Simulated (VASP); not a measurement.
# Eu (Fm-3m) in VASP: single point with PBEsol

Aim: the single point of Eu with PBEsol.

All numbers are computed with VASP 6.6.1; they aren't measurements. Logs are shortened: lines on timing, memory, paths and dates and some standing lists are left out, and cuts for length are marked.

### 1 The cell of the first run

Symmetry: Fm-3m, No. 225, cubic system. Conventional cell: a = 5.579 Å, b = 5.579 Å, c = 5.579 Å, α = 90.00°, β = 90.00°, γ = 90.00°. Eu (site symmetry m-3m) has 12 Eu at 3.94 Å within 5.2 Å.

This isn't the form of Eu at room conditions, which is bcc.

### 2 Single point, PBEsol, collinear spin, ferromagnetic start

Contents of INCAR:

```
ALGO = Normal ; EDIFF = 1E-6
ENCUT = 600 ; GGA = PS
GGA_COMPAT = False ; ISIF = 2
ISMEAR = -1 ; ISPIN = 2
LASPH = True ; LCHARG = False
LMAXMIX = 6 ; LORBIT = 11
LREAL = False ; LWAVE = False
MAGMOM = 7 ; NBANDS = 18
NELM = 200 ; PREC = Accurate
SIGMA = 0.08
```

Contents of KPOINTS:

```
k-points
0
Gamma
  8 8 8
```

Contents of POSCAR:

```
Eu
1.0
    0.0000000000      2.7893026914      2.7893026914
    2.7893026914      0.0000000000      2.7893026914
    2.7893026914      2.7893026914      0.0000000000
Eu
1
Direct
    0.0000000000      0.0000000000      0.0000000000
```

Potentials or basis: VASP PAW PBE potentials, release 64 (Eu).

Run with:

```bash
cat potpaw_PBE.64/Eu/POTCAR > POTCAR
mpirun -np 1 vasp_std > vasp.out
```

OUTCAR:

```text
EDIFF = 1E-6
   ENCUT = 600
   GGA = PS
   ISIF = 2
   ISMEAR = -1
   ISPIN = 2
   LASPH = True
   LORBIT = 11
   LREAL = False
   NELM = 200
   PREC = Accurate

 ion  position               nearest neighbor table
   1  0.000  0.000  0.000-

  LATTYP: Found a face centered cubic cell.
 ALAT       =     5.5786053828

  Lattice vectors:

 A1 = (   0.0000000000,   2.7893026914,   2.7893026914)
 A2 = (   2.7893026914,   0.0000000000,   2.7893026914)
 A3 = (   2.7893026914,   2.7893026914,   0.0000000000)

Analysis of symmetry for initial positions (statically):
=====================================================================
 Subroutine PRICEL returns:
 Original cell was already a primitive cell.

 Routine SETGRP: Setting up the symmetry group for a
 face centered cubic supercell.

 Subroutine GETGRP returns: Found 48 space group operations
 (whereof 48 operations were pure point group operations)
 out of a pool of 48 trial point group operations.

The static configuration has the point symmetry O_h .

Analysis of symmetry for dynamics (positions and initial velocities):
=====================================================================
 Subroutine PRICEL returns:
 Original cell was already a primitive cell.

 Routine SETGRP: Setting up the symmetry group for a
 face centered cubic supercell.

 Subroutine GETGRP returns: Found 48 space group operations
 (whereof 48 operations were pure point group operations)
 out of a pool of 48 trial point group operations.

The dynamic configuration has the point symmetry O_h .

Analysis of structural, dynamic, and magnetic symmetry:
=====================================================================
 Subroutine PRICEL returns:
 Original cell was already a primitive cell.

 Routine SETGRP: Setting up the symmetry group for a
 face centered cubic supercell.

 Subroutine GETGRP returns: Found 48 space group operations
 (whereof 48 operations were pure point group operations)
 out of a pool of 48 trial point group operations.

The overall configuration has the point symmetry O_h .

 Subroutine INISYM returns: Found 48 space group operations
 (whereof 48 operations are pure point group operations),
 and found     1 'primitive' translations

----------------------------------------------------------------------------------------

                                     Primitive cell

  volume of cell :      43.4027

[... 99 lines left out ...]
   EMIN   =  10.00;   EMAX   =-10.00  energy-range for DOS
   EFERMI =   0.00;   METHOD = LEGACY
   ISMEAR =    -1;   SIGMA  =   0.08  broadening in eV -4-tet -1-fermi 0-gaus
   EFERMI_NEDOS =   21; number of points for ismear=-14 and -15
   IALGO  =     38    algorithm
   IMIX   =      4    mixing-type and parameters
     AMIX     =   0.40;   BMIX     =  1.00
     AMIX_MAG =   1.60;   BMIX_MAG =  1.00
  volume/ion in A,a.u.               =      43.40       292.90
  Fermi-wavevector in a.u.,A,eV,Ry     =   1.197803  2.263520 19.520723  1.434733
  Thomas-Fermi vector in A             =   2.333709
   LORBIT       =     11    0 simple, 1 ext, 2 COOP (PROOUT), +10 PAW based schemes
   GGA     = PS    functional components
   LHFCALC =     F    Hartree Fock is set to
   AEXX    =    0.0000 exact exchange contribution
   IVDW    =     0    specifies the selected vdW correction
   LEPSILON=     F    determine dielectric tensor
   LRPA    =     F    only Hartree local field effects (RPA)
 spin polarized calculation
  energy-cutoff  :      600.00
  volume of cell :       43.40
 maximum number of plane-waves:      1472
   NGX = 15   NGY = 15   NGZ = 15

 number of electron      16.9999996 magnetization       7.5044058

 Free energy of the ion-electron system (eV)
  ---------------------------------------------------
  ext. energy  EPLUGINS =         0.00000000
  ---------------------------------------------------
  free energy    TOTEN  =       -11.69088981 eV

  energy without entropy =      -11.64704201  energy(sigma->0) =      -11.66896591

 E-fermi :   1.8047     XC(G=0):  -8.8117

 val. band max:        1.7683370212   @ k =   0.5000   0.3750   0.1250
 cond. band min:       1.8413652650   @ k =  -0.3750   0.2500   0.1250
 fundamental gap:      0.0730282438
 Fermi energy:         1.8047371652

 spin component 1

 k-point     1 :       0.0000    0.0000    0.0000
  band No.  band energies     occupation
      1     -39.8328      1.00000
      2     -18.4042      1.00000
      3     -18.4042      1.00000
      4     -18.4042      1.00000
      5      -2.5754      1.00000
      6       1.2102      0.99941
[... 493 lines left out ...]
     17       7.4543      0.00000
     18       7.7302      0.00000

 [... further k-points ...]

 spin component 2

 k-point     1 :       0.0000    0.0000    0.0000
  band No.  band energies     occupation
      1     -36.7041      1.00000
      2     -16.0239      1.00000
      3     -16.0239      1.00000
      4     -16.0239      1.00000
      5      -1.6145      1.00000
      6       4.7047      0.00000
[... 493 lines left out ...]
     17       8.8427      0.00000
     18       9.1383      0.00000

 [... further k-points ...]

------------------------ aborting loop because EDIFF is reached ----------------------------------------

  FORCE on cell =-STRESS in cart. coord.  units (eV):
  Direction    XX          YY          ZZ          XY          YZ          ZX
  --------------------------------------------------------------------------------------
  -------------------------------------------------------------------------------------
  Total       -0.5497805     -0.5497805     -0.5497805      0.0000000      0.0000000     -0.0000000
  in kB      -20.2947158    -20.2947158    -20.2947158      0.0000000      0.0000000     -0.0000000
  external PRESSURE =     -20.2947158 kB  Pullay stress =       0.0000000 kB

 VOLUME and BASIS-vectors are now :
 -----------------------------------------------------------------------------
  energy-cutoff  :      600.00
  volume of cell :       43.40
      direct lattice vectors                 reciprocal lattice vectors
     0.000000000  2.789302691  2.789302691    -0.179256271  0.179256271  0.179256271
     2.789302691  0.000000000  2.789302691     0.179256271 -0.179256271  0.179256271
     2.789302691  2.789302691  0.000000000     0.179256271  0.179256271 -0.179256271

 POSITION                                       TOTAL-FORCE (eV/Angst)
 -----------------------------------------------------------------------------------
      0.00000      0.00000      0.00000         0.000000      0.000000      0.000000
 -----------------------------------------------------------------------------------
    total drift:                                0.000000      0.000000      0.000000

  FREE ENERGIE OF THE ION-ELECTRON SYSTEM (eV)
  ---------------------------------------------------
  free  energy   TOTEN  =       -11.6908898134 eV

  energy  without entropy=      -11.6470420126  energy(sigma->0) =      -11.66896591

 total charge

# of ion       s       p       d       f       tot
--------------------------------------------------
    1        2.080   5.680   0.303   6.626  14.688

 magnetization (x)

# of ion       s       p       d       f       tot
--------------------------------------------------
    1        0.001  -0.078   0.185   6.624   6.732
```

OSZICAR:

```text
N       E                     dE             d eps       ncg     rms          rms(c)
DAV:   1     0.111643045705E+03    0.11164E+03   -0.72987E+03  2520   0.460E+03
DAV:   2     0.101645296137E+02   -0.10148E+03   -0.89531E+02  2668   0.282E+02
DAV:   3    -0.764262165102E+01   -0.17807E+02   -0.17457E+02  3112   0.110E+02
DAV:   4    -0.937288834159E+01   -0.17303E+01   -0.17211E+01  4104   0.266E+01
DAV:   5    -0.945448366566E+01   -0.81595E-01   -0.81480E-01  3604   0.679E+00    0.294E+01
DAV:   6    -0.126382827677E+02   -0.31838E+01   -0.27642E+00  2778   0.161E+01    0.194E+01
DAV:   7    -0.117717586777E+02    0.86652E+00   -0.11866E+00  3220   0.206E+01    0.120E+01
DAV:   8    -0.117179406117E+02    0.53818E-01   -0.50503E-01  3044   0.175E+01    0.520E+00
DAV:   9    -0.117036449755E+02    0.14296E-01   -0.12061E-01  3382   0.731E+00    0.221E+00
DAV:  10    -0.116918327122E+02    0.11812E-01   -0.15646E-02  3696   0.157E+00    0.176E+00
DAV:  11    -0.116924931580E+02   -0.66045E-03   -0.14202E-03  3806   0.220E-01    0.139E+00
DAV:  12    -0.116908053117E+02    0.16878E-02   -0.31194E-03  3128   0.123E+00    0.426E-01
DAV:  13    -0.116908959260E+02   -0.90614E-04   -0.32160E-04  3806   0.317E-01    0.212E-01
DAV:  14    -0.116908914556E+02    0.44704E-05   -0.35506E-05  3850   0.974E-02    0.116E-01
DAV:  15    -0.116908895062E+02    0.19495E-05   -0.10388E-05  3032   0.695E-02    0.593E-02
DAV:  16    -0.116908898134E+02   -0.30719E-06   -0.11217E-06  2262   0.215E-02
   1 F= -.11690890E+02 E0= -.11668966E+02  d E =-.438478E-01  mag=     7.5041
```

stdout:

```text
POSCAR found type information on POSCAR Eu
 POSCAR found :  1 types and       1 ions
 scaLAPACK will be used
 -----------------------------------------------------------------------------
|                                                                             |
|                                                                             |
|     You enforced a specific xc type in the INCAR file but a different       |
|     I HOPE YOU KNOW WHAT YOU ARE DOING!                                     |
|                                                                             |
 -----------------------------------------------------------------------------

 LDA part: xc-table for (Slater+PW92), standard interpolation
 POSCAR, INCAR and KPOINTS ok, starting setup
 FFT: planning ... GRIDC
 FFT: planning ... GRID_SOFT
 FFT: planning ... GRID
 WAVECAR not read
 entering main loop
```

Wall time 57 s (1 thread of Intel Xeon (Emerald Rapids), shared host); peak memory 0.23 GiB.

What came out:

```yaml
Free_energy: -11.6909 eV
Pressure: -2.0 GPa
Net_moment: 7.50 μB per cell
Site_moments: Eu +6.73 μB
Valence_electrons_inside_the_program's_atomic_spheres: Eu 14.69
```

Caveat: the PAW data sets were made with another functional, which shifts forces and pressure a little; spin-orbit coupling is left out, which moves the levels of the heavy elements; semilocal functionals describe open f shells poorly, which spoils levels, moments and volumes. The state reached can hang on the start; a lower one may exist.
